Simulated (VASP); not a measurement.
Set up this calculation in VASP 6.6.1, as the native input.

```
Task                   : single point
Functional             : PBE
Potentials or basis    : VASP PAW PBE potentials, release 64 (Nb_sv)
Cutoff                 : 520 eV
k mesh                 : 15 × 15 × 15
Occupations            : fermi-dirac, width 0.1 eV
Spin                   : no spin polarisation
Dipole correction      : no
Further INCAR settings : ALGO = Normal; EDIFF = 1e-07; NBANDS = 20
```

The structure of Nb lies in POSCAR:

```
Nb
1.0
   -2.2925122344      2.2925122344      1.2780088233
    2.2925122344     -2.2925122344      1.2780088233
    2.2925122344      2.2925122344     -1.2780088233
Nb
2
Direct
   -0.3750000000     -0.1250000000     -0.2500000000
    0.3750000000      0.1250000000      0.2500000000
```

One way to write it, as run:

INCAR

```
SYSTEM = Nb
ALGO     = Normal         ! electronic algorithm
EDIFF    = 1E-7           ! SCF threshold, eV
ENCUT    = 520            ! plane-wave cutoff, eV
GGA      = PE             ! functional
ISIF     = 2              ! what is computed and relaxed
ISMEAR   = -1             ! smearing method
LASPH    = .TRUE.         ! aspherical terms in the spheres
LCHARG   = .FALSE.        ! write CHGCAR
LREAL    = .FALSE.        ! projectors in reciprocal space
LWAVE    = .FALSE.        ! write WAVECAR
NBANDS   = 20             ! bands
NELM     = 100            ! most SCF steps
PREC     = Accurate       ! precision mode
SIGMA    = 0.1            ! smearing width, eV
```

KPOINTS

```
k-points
0
G
  15 15 15
  0 0 0
```

Potentials or basis: VASP PAW PBE potentials, release 64 (Nb_sv).

Launch:

```bash
$ cat potpaw_PBE.64/Nb_sv/POTCAR > POTCAR
$ mpirun -np 1 vasp_std > vasp.out
```

It gave:

```
Pressure               : 100.9 GPa
Band gap on the k mesh : zero (bands 13 and 14 overlap by 1.84 eV)
```

Caveat: the cell stands under pressure.

It took 120 s on 1 thread of Intel(R) Xeon(R) Platinum 8488C (Sapphire Rapids), on a shared host, peak memory 0.25 GiB.
